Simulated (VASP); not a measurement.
# Ag (a cell with a defect) in VASP: single point with LDA

Aim: the single point of Ag (a cell with a defect) with LDA.

Program: VASP 6.6.1. These are calculated values, not measurements. Logs are shortened: lines on timing, memory, paths and dates and some standing lists are left out, and cuts for length are marked.

### 1 The cell of the first run

The cell holds a defect, 15 atoms: a = 7.186 Å, b = 7.186 Å, c = 7.186 Å, α = 109.47°, β = 109.47°, γ = 109.47°.

### 2 Single point, LDA

Input file INCAR:

```
PREC = Accurate
ENCUT = 400
EDIFF = 1E-6
ISMEAR = 1
SIGMA = 0.1
LREAL = F
LASPH = T
NELM = 120
ALGO = Normal
ISIF = 2
LWAVE = F
LCHARG = F
NBANDS = 96
GGA_COMPAT = F
```

Input file KPOINTS:

```
regular mesh
0
Gamma
  3 3 3
```

Input file POSCAR:

```
Ag
1.0
   -4.1487451000      4.1487451000      4.1487451000
    4.1487451000     -4.1487451000      4.1487451000
    4.1487451000      4.1487451000     -4.1487451000
Ag
15
Direct
    0.0026430600      0.0051529300      0.0020019800
    0.0029487700      0.2531378400      0.7545327500
    0.0026177700      0.5006418900      0.4974507200
    0.0029135900      0.7483714200      0.2497799600
    0.2504490600      0.0006715000      0.7497628700
    0.2504334100      0.2529313200      0.4975344600
    0.2505185900      0.7484362800      0.0020418700
    0.4983157300     -0.0038453500      0.4975255200
    0.4980262100      0.2529316500      0.2497356600
    0.4983501700      0.5007869700      0.0022033900
    0.4979845700      0.7482489700      0.7450817800
    0.7504729600      0.0006897600      0.2498110600
    0.7549791000      0.2529012900      0.0020438500
    0.7503909300      0.5006429400      0.7497280700
    0.7459569700      0.7484916000      0.4975254500
```

Potentials or basis: VASP PAW LDA potentials, release 64 (Ag).

Started as:

```sh
cat potpaw_LDA.64/Ag/POTCAR > POTCAR
mpirun -np 1 vasp_std > vasp.out
```

OUTCAR:

```text
PREC = Accurate
   ENCUT = 400
   EDIFF = 1E-6
   ISMEAR = 1
   LREAL = F
   LASPH = T
   NELM = 120
   ISIF = 2

 ion  position               nearest neighbor table
   1  0.003  0.005  0.002-   9 2.91  13 2.91   2 2.91   6 2.91  12 2.93   5 2.93  14 2.96  15 2.96
                             4 2.96   7 2.96  11 2.96
   2  0.003  0.253  0.755-   7 2.91  10 2.91   1 2.91  13 2.91   5 2.93  14 2.93   6 2.96   3 2.96
                             8 2.96  15 2.96  12 2.96
   3  0.003  0.501  0.497-  11 2.91   4 2.91  13 2.91   6 2.91  12 2.93   5 2.93  14 2.96  15 2.96
                             2 2.96   7 2.96   9 2.96
   4  0.003  0.748  0.250-   7 2.91   3 2.91   8 2.91  13 2.91   5 2.93  14 2.93   1 2.96   6 2.96
                            10 2.96  15 2.96  12 2.96
   5  0.250  0.001  0.750-  11 2.93   2 2.93   9 2.93   4 2.93   3 2.93   1 2.93   8 2.93  10 2.93
                             6 2.96  15 2.96   7 2.96  13 2.96
   6  0.250  0.253  0.498-  11 2.91   9 2.91   3 2.91   1 2.91  14 2.93  12 2.93   5 2.96   2 2.96
                             4 2.96   8 2.96  10 2.96
   7  0.251  0.748  0.002-   2 2.91   4 2.91  10 2.91   8 2.91  12 2.93  14 2.93  11 2.96   5 2.96
                             9 2.96   3 2.96   1 2.96
   8  0.498  0.996  0.498-  15 2.91   4 2.91  11 2.91   7 2.91  12 2.93   5 2.93  14 2.96  13 2.96
                             9 2.96   2 2.96   6 2.96
   9  0.498  0.253  0.250-   1 2.91  10 2.91   6 2.91  15 2.91   5 2.93  14 2.93   7 2.96   8 2.96
                             3 2.96  13 2.96  12 2.96
  10  0.498  0.501  0.002-  15 2.91   9 2.91   2 2.91   7 2.91  12 2.93   5 2.93  14 2.96  13 2.96
                             4 2.96  11 2.96   6 2.96
  11  0.498  0.748  0.745-   6 2.91   3 2.91   8 2.91  15 2.91   5 2.93  14 2.93   7 2.96  10 2.96
                            13 2.96   1 2.96  12 2.96
  12  0.750  0.001  0.250-   8 2.93  10 2.93  15 2.93   3 2.93   7 2.93   6 2.93  13 2.93   1 2.93
                             9 2.96   2 2.96  11 2.96   4 2.96
  13  0.755  0.253  0.002-   3 2.91   1 2.91   4 2.91   2 2.91  12 2.93  14 2.93   5 2.96  10 2.96
                             8 2.96   9 2.96  11 2.96
  14  0.750  0.501  0.750-   6 2.93   9 2.93  11 2.93  15 2.93   4 2.93  13 2.93   2 2.93   7 2.93
                             8 2.96   3 2.96   1 2.96  10 2.96
  15  0.746  0.748  0.498-   8 2.91  10 2.91  11 2.91   9 2.91  12 2.93  14 2.93   5 2.96   1 2.96
                             3 2.96   2 2.96   4 2.96

  LATTYP: Found a body centered cubic cell.
 ALAT       =     8.2974902000

  Lattice vectors:

 A1 = (  -4.1487451000,   4.1487451000,   4.1487451000)
 A2 = (   4.1487451000,  -4.1487451000,   4.1487451000)
 A3 = (   4.1487451000,   4.1487451000,  -4.1487451000)

Analysis of symmetry for initial positions (statically):
=====================================================================
 Subroutine PRICEL returns:
[... 161 lines left out ...]
  Thomas-Fermi vector in A             =   2.489833
   LORBIT       =      0    0 simple, 1 ext, 2 COOP (PROOUT), +10 PAW based schemes
   GGA     = CA    functional components
   LHFCALC =     F    Hartree Fock is set to
   AEXX    =    0.0000 exact exchange contribution
   IVDW    =     0    specifies the selected vdW correction
   LEPSILON=     F    determine dielectric tensor
   LRPA    =     F    only Hartree local field effects (RPA)
 non-spin polarized calculation
 Methfessel and Paxton  Order N= 1 SIGMA  =   0.10
  energy-cutoff  :      400.00
  volume of cell :      285.63
 maximum number of plane-waves:      5233
   NGX = 23   NGY = 23   NGZ = 23

 number of electron     165.0000032 magnetization

 Free energy of the ion-electron system (eV)
  ---------------------------------------------------
  ext. energy  EPLUGINS =         0.00000000
  ---------------------------------------------------
  free energy    TOTEN  =       -54.08830202 eV

  energy without entropy =      -54.05256660  energy(sigma->0) =      -54.07639021

 E-fermi :   6.6476     XC(G=0): -11.8819

 val. band max:        6.6447922265   @ k =   0.3333   0.3333  -0.3333
 cond. band min:       6.6699205291   @ k =   0.3333   0.0000  -0.3333
 fundamental gap:      0.0251283026
 Fermi energy:         6.6475614452

 k-point     1 :       0.0000    0.0000    0.0000
  band No.  band energies     occupation
      1      -0.4864      2.00000
      2       0.6956      2.00000
      3       0.8395      2.00000
      4       0.8400      2.00000
      5       0.8736      2.00000
      6       0.8737      2.00000
[... 1347 lines left out ...]
     93      11.0405      0.00000
     94      11.0406      0.00000
 [bands above 94 left out]

------------------------ aborting loop because EDIFF is reached ----------------------------------------

  FORCE on cell =-STRESS in cart. coord.  units (eV):
  Direction    XX          YY          ZZ          XY          YZ          ZX
  --------------------------------------------------------------------------------------
  -------------------------------------------------------------------------------------
  Total      -20.7711062    -20.7706010    -20.7689791     -0.0000966      0.0006845      0.0006557
  in kB     -116.5091304   -116.5062964   -116.4971986     -0.0005419      0.0038396      0.0036779
  external PRESSURE =    -116.5042085 kB  Pullay stress =       0.0000000 kB

 VOLUME and BASIS-vectors are now :
 -----------------------------------------------------------------------------
  energy-cutoff  :      400.00
  volume of cell :      285.63
      direct lattice vectors                 reciprocal lattice vectors
    -4.148745100  4.148745100  4.148745100     0.000000000  0.120518371  0.120518371
     4.148745100 -4.148745100  4.148745100     0.120518371  0.000000000  0.120518371
     4.148745100  4.148745100 -4.148745100     0.120518371  0.120518371  0.000000000

 POSITION                                       TOTAL-FORCE (eV/Angst)
 -----------------------------------------------------------------------------------
      0.01872     -0.00211      0.02404        -0.076296      0.000145     -0.076782
      4.16833      2.09239     -2.06793        -0.077361     -0.077956     -0.001483
      4.12997     -0.00238      0.02410         0.076408      0.000380     -0.076836
      4.12899     -2.05644      2.08062         0.077745     -0.077963     -0.000841
      2.07431      4.14684     -2.06874         0.000084      0.000089      0.000494
      2.07451      2.05378      0.02419        -0.000493      0.076256     -0.076980
      2.07420     -2.05726      4.13594         0.000424     -0.076966      0.076366
      4.12951     -0.00130      4.13607         0.077807     -0.000512      0.076048
      0.01925      2.05292      2.07944        -0.076867      0.077709      0.001063
      0.01925     -0.00097      4.13602        -0.077800     -0.000919      0.076383
      4.12944      2.05287      2.07915         0.077079      0.077965      0.001957
     -2.07426      4.14706      2.07998        -0.000421      0.000021      0.000805
     -2.07451      2.09147      4.17296        -0.000119     -0.076830     -0.076530
      2.07429      4.14657      2.07979         0.000156      0.000965      0.000451
      2.07462      2.05359      4.13598        -0.000345      0.077616      0.075886
 -----------------------------------------------------------------------------------
    total drift:                                0.000006      0.000206     -0.000500

  FREE ENERGIE OF THE ION-ELECTRON SYSTEM (eV)
  ---------------------------------------------------
  free  energy   TOTEN  =       -54.0883020178 eV

  energy  without entropy=      -54.0525666043  energy(sigma->0) =      -54.07639021
```

OSZICAR:

```text
N       E                     dE             d eps       ncg     rms          rms(c)
DAV:   1     0.100624344861E+04    0.10062E+04   -0.72310E+04  2712   0.137E+03
DAV:   2    -0.242803762591E+02   -0.10305E+04   -0.98645E+03  2792   0.340E+02
DAV:   3    -0.580159439158E+02   -0.33736E+02   -0.33019E+02  2896   0.630E+01
DAV:   4    -0.583630181733E+02   -0.34707E+00   -0.34668E+00  2872   0.625E+00
DAV:   5    -0.583671345566E+02   -0.41164E-02   -0.41162E-02  2872   0.704E-01    0.175E+01
DAV:   6    -0.542460854165E+02    0.41210E+01   -0.16980E+01  2784   0.180E+01    0.118E+01
DAV:   7    -0.541464700542E+02    0.99615E-01   -0.16931E-01  2776   0.144E+00    0.674E+00
DAV:   8    -0.540884535779E+02    0.58016E-01   -0.13435E-02  2904   0.488E-01    0.151E-01
DAV:   9    -0.540882972754E+02    0.15630E-03   -0.98975E-04  2800   0.234E-01    0.520E-02
DAV:  10    -0.540882953635E+02    0.19119E-05   -0.12039E-04  2904   0.497E-02    0.282E-02
DAV:  11    -0.540883013772E+02   -0.60137E-05   -0.14904E-05  2848   0.178E-02    0.913E-03
DAV:  12    -0.540883020178E+02   -0.64064E-06   -0.17302E-06  1720   0.919E-03
   1 F= -.54088302E+02 E0= -.54076390E+02  d E =-.357354E-01
```

stdout:

```text
POSCAR found type information on POSCAR Ag
 POSCAR found :  1 types and      15 ions
 scaLAPACK will be used
 LDA part: xc-table for (Slater(with rela. corr.)+CA(PZ))
 , standard interpolation
 POSCAR, INCAR and KPOINTS ok, starting setup
 FFT: planning ... GRIDC
 FFT: planning ... GRID_SOFT
 FFT: planning ... GRID
 WAVECAR not read
 entering main loop
```

Wall time 5.6 min (1 thread of Oxide Virtual Turin-like, shared host); peak memory 0.3 GiB.

Results:

- Free energy: -54.0883 eV
- Pressure: -11.7 GPa
- Largest force: 0.110 eV/Å
- Band gap on the k mesh: zero (an odd number of electrons rules out a gap without spin polarisation)

Forces on the atoms (eV/Å):
```
Ag  -0.076  0.000 -0.077
Ag  -0.077 -0.078 -0.001
Ag   0.076  0.000 -0.077
Ag   0.078 -0.078 -0.001
Ag   0.000  0.000  0.000
Ag   0.000  0.076 -0.077
Ag   0.000 -0.077  0.076
Ag   0.078 -0.001  0.076
Ag  -0.077  0.078  0.001
Ag  -0.078 -0.001  0.076
Ag   0.077  0.078  0.002
Ag   0.000  0.000  0.001
Ag   0.000 -0.077 -0.077
Ag   0.000  0.001  0.000
Ag   0.000  0.078  0.076
```

Levels at points of the mesh, in eV from the Fermi level:
```csv
k point,band 80,band 81,band 82,band 83,band 84,band 85
"(0.00, 0.00, 0.00)",-0.61,-0.61,-0.42,-0.42,-0.42,-0.19
```

The gap in the log of VASP goes by the Fermi energy; the results here count the filled bands.